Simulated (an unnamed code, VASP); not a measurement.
**Na4AgS3: VASP beside the unnamed code**

```
Na Ag S
1.0
     9.97025    0.00000    0.00000
     0.00000    3.53042    3.53051
     0.00000   -3.53042    3.53051
Na Ag S
4 1 3
Direct
  0.16213 0.86546 0.36542
  0.83787 0.36542 0.86546
  0.16213 0.36542 0.86546
  0.83787 0.86546 0.36542
  0.50000 0.86548 0.86548
  0.73087 0.86544 0.86544
  0.26913 0.86544 0.86544
  0.00000 0.36548 0.36548
```

Alike in both runs: functional PBE; k mesh 4 × 6 × 6; occupations gaussian, width 0.1 eV; no spin polarisation.

The unnamed code relaxed the structure, and its values are those at the end. VASP's run is a single point on that final structure, the one shown.

|  | VASP | unnamed code |
| --- | --- | --- |
| version | VASP 6.6.1 | unnamed code |
| potentials or method | VASP PAW PBE potentials, release 64 (Na_pv, Ag, S) | scalar-relativistic, plane waves, PAW |
| plane-wave cutoff (eV) | 520 | 420 |
| valence electrons in the cell | 57 | 73 |

The unnamed code gave:

- gap on the k mesh at the Fermi level (eV): none
- pressure (GPa): 0.0
- rms of the force components (eV/Å): 0.000

Question: What did VASP give for the same quantities?

Answer: gap on the k mesh at the Fermi level (eV): none; pressure (GPa): 0.0; rms of the force components (eV/Å): 0.006.

A gap of «none» marks a metal or a gap that the smearing closes. VASP's potentials hold 57 valence electrons a cell and the unnamed code's 73, so a difference there can come from the potentials and not from the codes.

Time and hardware:

|  | VASP | unnamed code |
| --- | --- | --- |
| wall time | not given | 92 s |
| run on | 1 core | 3 threads |
| processor | virtual AMD Turin | Arm Neoverse N1 |
| launch command | `mpirun -np 1 vasp_std > vasp.out` | `dft run input.yaml --threads 3 --pin off --max-ram 7680MiB --backend cpu --events-out ev --progress --plain --runs-dir out` |

Each time is that of a single run on a host shared with other jobs, which can slow it. The unnamed code's time covers its whole relaxation, of 3 steps. The unnamed code was a development build. These times show the scale of the cost.
